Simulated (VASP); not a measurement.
Wanted: the native input for a VASP 6.6.1 run.

```
Task                   : single point
Functional             : PBE
Dispersion             : D3(BJ)
Potentials or basis    : VASP PAW PBE potentials, release 64 (Zn, O)
Cutoff                 : 520 eV
k mesh                 : 9 × 9 × 1
Occupations            : gaussian, width 0.02 eV
Spin                   : no spin polarisation
Dipole correction      : yes
Further INCAR settings : ALGO = Normal; EDIFF = 1e-06; NBANDS = 16; NELMDL = -8
```

The structure of ZnO lies in POSCAR:

```
ZnO
1.0
    3.2718507662      0.0000000000      0.0000000000
   -1.6359253831      2.8335058809      0.0000000000
    0.0000000000      0.0000000000     28.0000000000
Zn O
1 1
Direct
    0.3333333333      0.6666666667      0.5000000000
    0.6666666667      0.3333333333      0.5000000000
```

The input as run:

INCAR

```
  ALGO = Normal
  DIPOL = 0.5 0.5 0.500
  EDIFF = 1E-6
  ENCUT = 520
  GGA = PE
  GGA_COMPAT = F
  IDIPOL = 3
  ISIF = 2
  ISMEAR = 0
  IVDW = 12
  LASPH = T
  LCHARG = F
  LDIPOL = T
  LREAL = F
  LWAVE = F
  NBANDS = 16
  NELM = 120
  NELMDL = -8
  PREC = Accurate
  SIGMA = 0.02
```

KPOINTS

```
k-points
0
Gamma
  9 9 1
```

Potentials or basis: VASP PAW PBE potentials, release 64 (Zn, O).

Run with:

```console
$ cat potpaw_PBE.64/Zn/POTCAR potpaw_PBE.64/O/POTCAR > POTCAR
$ mpirun -np 1 vasp_std > vasp.out
```

It gave:

| Property | Result |
| --- | --- |
| Band gap on the k mesh | 1.66 eV |
| Dispersion energy per atom | -0.082 eV |

It took 65 s on 1 thread of Intel(R) Xeon(R) Processor (Emerald Rapids) (shared host), peak memory 0.36 GiB.
